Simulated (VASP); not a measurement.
Write the native input for VASP 6.6.1 that does the following.

```yaml
Task: single point
Functional: PBE
Potentials_or_basis: VASP PAW PBE potentials, release 64 (Sb, Se)
Cutoff: 500 eV
k_mesh: 3 × 3 × 3
Occupations: gaussian, width 0.2 eV
Spin: no spin polarisation
Dipole_correction: no
Further_INCAR_settings: ALGO = Normal; EDIFF = 1e-06; NBANDS = 26
```

The structure of SbSe5 lies in POSCAR:

```
SbSe5
1.0
    6.8365047256      0.0000000000      0.0000000000
    0.0000000000      6.8365047256      0.0000000000
    0.0000000000      0.0000000000      5.2882246866
Sb Se
1 5
Direct
    0.0000000000      0.0000000000      0.5000000000
    0.6802195811      0.6802195811      0.0000000000
    0.3197804189      0.3197804189      0.0000000000
    0.3197804189      0.6802195811      0.0000000000
    0.6802195811      0.3197804189      0.0000000000
    0.0000000000      0.0000000000      0.0000000000
```

The cell was generated, and may not be a known phase.

The input as run:

INCAR

```
SYSTEM = SbSe5
ALGO     = Normal         ! electronic algorithm
EDIFF    = 1E-6           ! SCF threshold, eV
ENCUT    = 500            ! plane-wave cutoff, eV
GGA      = PE             ! functional
GGA_COMPAT= .FALSE.      
ISIF     = 2              ! what is computed and relaxed
ISMEAR   = 0              ! smearing method
LASPH    = .TRUE.         ! aspherical terms in the spheres
LCHARG   = .TRUE.         ! write CHGCAR
LELF     = .TRUE.         ! ELF
LREAL    = .FALSE.        ! projectors in reciprocal space
LVHAR    = .TRUE.       
LWAVE    = .FALSE.        ! write WAVECAR
NBANDS   = 26             ! bands
NELM     = 120            ! most SCF steps
PREC     = Accurate       ! precision mode
SIGMA    = 0.2            ! smearing width, eV
```

KPOINTS

```
k-points
0
G
  3 3 3
  0 0 0
```

Potentials or basis: VASP PAW PBE potentials, release 64 (Sb, Se).

The run is started by

```bash
$ cat potpaw_PBE.64/Sb/POTCAR potpaw_PBE.64/Se/POTCAR > POTCAR
$ mpirun -np 1 vasp_std > vasp.out
```

Results of the run:

```yaml
Pressure: 0.3 GPa
Largest_force: 0.068 eV/Å
Band_gap_on_the_k_mesh: zero (an odd number of electrons rules out a gap without spin polarisation)
```

Caveat: the k points lie up to 0.40 Å⁻¹ apart, too coarse for converged energies and pressures of a metal; spin-orbit coupling is left out, which moves the levels of the heavy elements; an odd number of electrons without spin polarisation forces a metal; a magnetic or distorted state may lie lower.

Wall time 44 s on 1 thread of Intel Xeon 8481C, with other jobs on the host, peak memory 0.3 GiB.
